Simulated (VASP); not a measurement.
# AlGaAs2 in VASP: single point with LDA

Aim: the single point of AlGaAs2 with LDA.

All numbers are computed with VASP 6.6.1; they aren't measurements. Logs are shortened: lines on timing, memory, paths and dates and some standing lists are left out, and cuts for length are marked.

## Step 1: The cell of the first run

The cell holds a slab with vacuum, 16 atoms: a = 4.011 Å, b = 6.943 Å, c = 30.402 Å, α = 90.00°, β = 90.00°, γ = 106.79°.

## Step 2: Single point, LDA

INCAR

```
SYSTEM = AlGaAs2
ALGO = Normal
DIPOL = 0.5 0.5 0.498
EDIFF = 1E-6
ENCUT = 400
GGA_COMPAT = .False.
IDIPOL = 3
ISIF = 2
ISMEAR = 0
ISYM = 0
LASPH = .True.
LCHARG = .False.
LDIPOL = .True.
LREAL = .False.
LWAVE = .False.
NBANDS = 66
NELM = 120
NELMDL = -8
PREC = Accurate
SIGMA = 0.05
```

KPOINTS

```
k-points
0
Gamma
  7 4 1
  0 0 0
```

POSCAR

```
AlGaAs2
1.0
    4.0113228700     -0.0000000015      0.0000000000
   -2.0056614325      6.6475119708      0.0000000000
    0.0000000000      0.0000000000     30.4021268178
As Ga Al
8 4 4
Direct
    0.4549597700      0.9099195400      0.2960319209
    0.7271002150      0.4542004300      0.3523388506
    0.0004760750      0.0009521500      0.4085502004
    0.2726165200      0.5452330400      0.4648571301
    0.5449924954      0.0895353552      0.5193972678
    0.8202350504      0.6389024496      0.5786711190
    0.0800074018      0.1585775651      0.6270778169
    0.3869232054      0.7697612442      0.7006754421
    0.2729457100      0.5458914200      0.3101124608
    0.8184620150      0.6369240300      0.4226307403
    0.3659039608      0.7298379899      0.5351242562
    0.9018247851      0.7978952616      0.6529953576
    0.5451656000      0.0903312000      0.3664132406
    0.0906819050      0.1813638100      0.4789315201
    0.6372299674      0.2728675141      0.5877731351
    0.2400410401      0.4553963018      0.6681139242
```

Potentials or basis: VASP PAW LDA potentials, release 64 (As, Ga_d, Al).

Started as:

```sh
$ cat potpaw_LDA.64/As/POTCAR potpaw_LDA.64/Ga_d/POTCAR potpaw_LDA.64/Al/POTCAR > POTCAR
$ mpirun -np 1 vasp_std > vasp.out
```

OUTCAR:

```text
SYSTEM = AlGaAs2
   EDIFF = 1E-6
   ENCUT = 400
   ISIF = 2
   ISMEAR = 0
   ISYM = 0
   LASPH = .True.
   LREAL = .False.
   NELM = 120
   NELMDL = -8
   PREC = Accurate

 ion  position               nearest neighbor table
   1  0.455  0.910  0.296-  13 2.45   9 2.46
   2  0.727  0.454  0.352-  13 2.46   9 2.46   9 2.46  10 2.46
   3  0.000  0.001  0.409-  13 2.45  13 2.45  14 2.45  10 2.46
   4  0.273  0.545  0.465-  14 2.46  10 2.46  10 2.46  11 2.46
   5  0.545  0.090  0.519-  15 2.41  14 2.43  14 2.43  11 2.44
   6  0.820  0.639  0.579-  15 2.45  11 2.48  11 2.48  12 2.49
   7  0.080  0.159  0.627-  16 2.33  15 2.45  15 2.46  12 2.52
   8  0.387  0.770  0.701-  16 2.31  12 2.48  12 2.48
   9  0.273  0.546  0.310-   1 2.46   2 2.46   2 2.46
  10  0.818  0.637  0.423-   3 2.46   4 2.46   4 2.46   2 2.46
  11  0.366  0.730  0.535-   5 2.44   4 2.46   6 2.48   6 2.48
  12  0.902  0.798  0.653-   8 2.48   8 2.48   6 2.49   7 2.52  16 3.04  16 3.09
  13  0.545  0.090  0.366-   3 2.45   3 2.45   1 2.45   2 2.46
  14  0.091  0.181  0.479-   5 2.43   5 2.43   3 2.45   4 2.46
  15  0.637  0.273  0.588-   5 2.41   6 2.45   7 2.45   7 2.46  16 3.36
  16  0.240  0.455  0.668-   8 2.31   7 2.33  12 3.04  12 3.09  15 3.36

IMPORTANT INFORMATION: All symmetrisations will be switched off!
NOSYMM: (Re-)initialisation of all symmetry stuff for point group C_1.

----------------------------------------------------------------------------------------

                                     Primitive cell

  volume of cell :     810.6823

  direct lattice vectors                    reciprocal lattice vectors
     4.011322870 -0.000000001  0.000000000     0.249294318  0.075216111  0.000000000
    -2.005661433  6.647511971  0.000000000     0.000000000  0.150432223  0.000000000
     0.000000000  0.000000000 30.402126818     0.000000000  0.000000000  0.032892436

  length of vectors
     4.011322870  6.943492866 30.402126818     0.260394164  0.150432223  0.032892436

  position of ions in fractional coordinates (direct lattice)
     0.454959770  0.909919540  0.296031921
     0.727100215  0.454200430  0.352338851
     0.000476075  0.000952150  0.408550200
     0.272616520  0.545233040  0.464857130
     0.544992495  0.089535355  0.519397268
     0.820235050  0.638902450  0.578671119
[... 8 lines left out ...]
     0.637229967  0.272867514  0.587773135
     0.240041040  0.455396302  0.668113924

  ion indices of the primitive-cell ions
   primitive index   ion index
                 1           1
                 2           2
[... 110 lines left out ...]
   NUPDOWN=      -1.0000    fix difference up-down
   EMIN   =  10.00;   EMAX   =-10.00  energy-range for DOS
   EFERMI =   0.00;   METHOD = LEGACY
   ISMEAR =     0;   SIGMA  =   0.05  broadening in eV -4-tet -1-fermi 0-gaus
   EFERMI_NEDOS =   21; number of points for ismear=-14 and -15
   IALGO  =     38    algorithm
   IMIX   =      4    mixing-type and parameters
     AMIX     =   0.40;   BMIX     =  1.00
     AMIX_MAG =   1.60;   BMIX_MAG =  1.00
  volume/ion in A,a.u.               =      50.67       341.92
  Fermi-wavevector in a.u.,A,eV,Ry     =   0.825662  1.560275  9.275336  0.681718
  Thomas-Fermi vector in A             =   1.937560
   LORBIT       =      0    0 simple, 1 ext, 2 COOP (PROOUT), +10 PAW based schemes
   GGA     = CA    functional components
   LHFCALC =     F    Hartree Fock is set to
   AEXX    =    0.0000 exact exchange contribution
   IVDW    =     0    specifies the selected vdW correction
   LEPSILON=     F    determine dielectric tensor
   LRPA    =     F    only Hartree local field effects (RPA)
 non-spin polarized calculation
 Gauss-broadening in eV      SIGMA  =   0.05
  energy-cutoff  :      400.00
  volume of cell :      810.68
 maximum number of plane-waves:     14801
 NGX is ok and might be reduce to    28
   NGX = 13   NGY = 23   NGZ = 99

 dipolmoment           0.000000      0.000000      0.406510 electrons x Angstroem

 number of electron     103.9999971 magnetization

 dipolmoment           0.000000      0.000000     -0.126033 electrons x Angstroem

 Free energy of the ion-electron system (eV)
  ---------------------------------------------------
  ext. energy  EPLUGINS =         0.00000000
  ---------------------------------------------------
  free energy    TOTEN  =       -75.18175043 eV

  energy without entropy =      -75.17725889  energy(sigma->0) =      -75.17950466

 E-fermi :  -0.4721     XC(G=0):  -4.8392

 val. band max:       -0.4831862278   @ k =   0.4286   0.0000   0.0000
 cond. band min:      -0.4539060823   @ k =   0.4286   0.5000   0.0000
 fundamental gap:      0.0292801455
 Fermi energy:        -0.4721424246

 k-point     1 :       0.0000    0.0000    0.0000
  band No.  band energies     occupation
      1     -16.2158      2.00000
      2     -16.1733      2.00000
      3     -16.1472      2.00000
      4     -16.1251      2.00000
      5     -16.1063      2.00000
      6     -16.1038      2.00000
[... 994 lines left out ...]
     63       2.3788      0.00000
     64       2.5855      0.00000
 [bands above 64 left out]

------------------------ aborting loop because EDIFF is reached ----------------------------------------

 vacuum level on the upper side and lower side of the slab       (xc-potential included)        -0.579         0.273

  FORCE on cell =-STRESS in cart. coord.  units (eV):
  Direction    XX          YY          ZZ          XY          YZ          ZX
  --------------------------------------------------------------------------------------
  -------------------------------------------------------------------------------------
  Total       -6.5548099     -3.8484027     -0.8834848     -0.0078921     -1.1087134      0.0467782
  in kB      -12.9544796     -7.6057209     -1.7460591     -0.0155975     -2.1911856      0.0924492
  external PRESSURE =      -7.4354199 kB  Pullay stress =       0.0000000 kB

 VOLUME and BASIS-vectors are now :
 -----------------------------------------------------------------------------
  energy-cutoff  :      400.00
  volume of cell :      810.68
      direct lattice vectors                 reciprocal lattice vectors
     4.011322870 -0.000000001  0.000000000     0.249294318  0.075216111  0.000000000
    -2.005661433  6.647511971  0.000000000     0.000000000  0.150432223  0.000000000
     0.000000000  0.000000000 30.402126818     0.000000000  0.000000000  0.032892436

 POSITION                                       TOTAL-FORCE (eV/Angst)
 -----------------------------------------------------------------------------------
      0.00000      6.04870      9.00000        -0.009016     -0.274722     -0.528631
      2.00566      3.01930     10.71185        -0.011771     -0.736269     -0.539075
      0.00000      0.00633     12.42080        -0.000341      0.038050      0.232414
      0.00000      3.62444     14.13265         0.000505     -0.082841      0.029382
      2.00656      0.59519     15.79078        -0.000141      0.011332      0.009355
      2.00881      4.24711     17.59283        -0.002444      0.000045     -0.011345
[... 8 lines left out ...]
      2.00886      1.81389     17.86955        -0.001654      0.024164      0.002280
      0.04951      3.02725     20.31208         0.003844      0.001548     -0.001066
 -----------------------------------------------------------------------------------
    total drift:                               -0.000916      0.002152      0.002533

  FREE ENERGIE OF THE ION-ELECTRON SYSTEM (eV)
  ---------------------------------------------------
  free  energy   TOTEN  =       -75.1817504302 eV

  energy  without entropy=      -75.1772588871  energy(sigma->0) =      -75.17950466

 vacuum level on the upper side and lower side of the slab         3.514         4.380
```

OSZICAR:

```text
N       E                     dE             d eps       ncg     rms          rms(c)
DAV:   1     0.657750100721E+03    0.65775E+03   -0.36787E+04  2332   0.116E+03
DAV:   2     0.860119317720E+01   -0.64915E+03   -0.62638E+03  2592   0.288E+02
DAV:   3    -0.724753970927E+02   -0.81077E+02   -0.79830E+02  2362   0.107E+02
[... 24 lines left out ...]
DAV:  28    -0.751817398493E+02   -0.26139E-04   -0.29421E-06  1564   0.624E-03    0.143E-03
DAV:  29    -0.751817441175E+02   -0.42682E-05   -0.74350E-07  1656   0.360E-03    0.117E-03
DAV:  30    -0.751817478395E+02   -0.37220E-05   -0.34531E-07  1392   0.246E-03    0.972E-04
DAV:  31    -0.751817499702E+02   -0.21306E-05   -0.34205E-07  1504   0.154E-03    0.127E-03
DAV:  32    -0.751817504302E+02   -0.46007E-06   -0.11424E-07  1306   0.181E-03
   1 F= -.75181750E+02 E0= -.75179505E+02  d E =-.449154E-02
```

stdout:

```text
POSCAR found type information on POSCAR AsGaAl
 POSCAR found :  3 types and      16 ions
 scaLAPACK will be used
 LDA part: xc-table for (Slater(with rela. corr.)+CA(PZ))
 , standard interpolation
 -----------------------------------------------------------------------------
|                                                                             |
|           W    W    AA    RRRRR   N    N  II  N    N   GGGG   !!!           |
|           W    W   A  A   R    R  NN   N  II  NN   N  G    G  !!!           |
|           W    W  A    A  R    R  N N  N  II  N N  N  G       !!!           |
|           W WW W  AAAAAA  RRRRR   N  N N  II  N  N N  G  GGG   !            |
|           WW  WW  A    A  R   R   N   NN  II  N   NN  G    G                |
|           W    W  A    A  R    R  N    N  II  N    N   GGGG   !!!           |
|                                                                             |
|     Your reciprocal lattice and k-lattice belong to different lattice       |
|     classes:                                                                |
|                                                                             |
|        The reciprocal lattice is base centered orthorhombic,                |
|        whereas your k-lattice is simple monoclinic.                         |
|                                                                             |
|     Results are often still useful ...                                      |
|                                                                             |
 -----------------------------------------------------------------------------

 POSCAR, INCAR and KPOINTS ok, starting setup
 FFT: planning ... GRIDC
 FFT: planning ... GRID_SOFT
 FFT: planning ... GRID
 WAVECAR not read
 entering main loop
```

Wall time 29 min (1 thread of Oxide Virtual Turin-like, shared host); peak memory 0.65 GiB.

Results:

- Free energy: -75.1818 eV
- Largest force: 1.709 eV/Å
- Band gap on the k mesh: zero (bands 52 and 53 overlap by 0.57 eV)

Forces in eV/Å, atoms in the order of the input:
```
As  -0.009 -0.275 -0.529
As  -0.012 -0.736 -0.539
As   0.000  0.038  0.232
As   0.001 -0.083  0.029
As   0.000  0.011  0.009
As  -0.002  0.000 -0.011
As  -0.002 -0.063  0.009
As  -0.001  0.054  0.078
Ga   0.008  1.350  1.048
Ga   0.010  0.447  0.086
Ga   0.002  0.002  0.003
Ga   0.001 -0.010 -0.036
Al  -0.003 -0.624 -0.008
Al   0.006 -0.137 -0.374
Al  -0.002  0.024  0.002
Al   0.004  0.002 -0.001
```

Levels at points of the mesh, in eV from the Fermi level:
| k point | band 49 | band 50 | band 51 | band 52 | band 53 | band 54 | band 55 | band 56 |
| --- | --- | --- | --- | --- | --- | --- | --- | --- |
| (0.00, 0.00, 0.00) | -1.17 | -1.12 | -0.74 | -0.32 | 0.52 | 0.78 | 0.88 | 1.14 |
| (0.00, 0.50, 0.00) | -1.42 | -1.23 | -0.94 | -0.09 | 0.05 | 0.28 | 0.85 | 0.88 |

The gap in the log of VASP goes by the Fermi energy; the results here count the filled bands.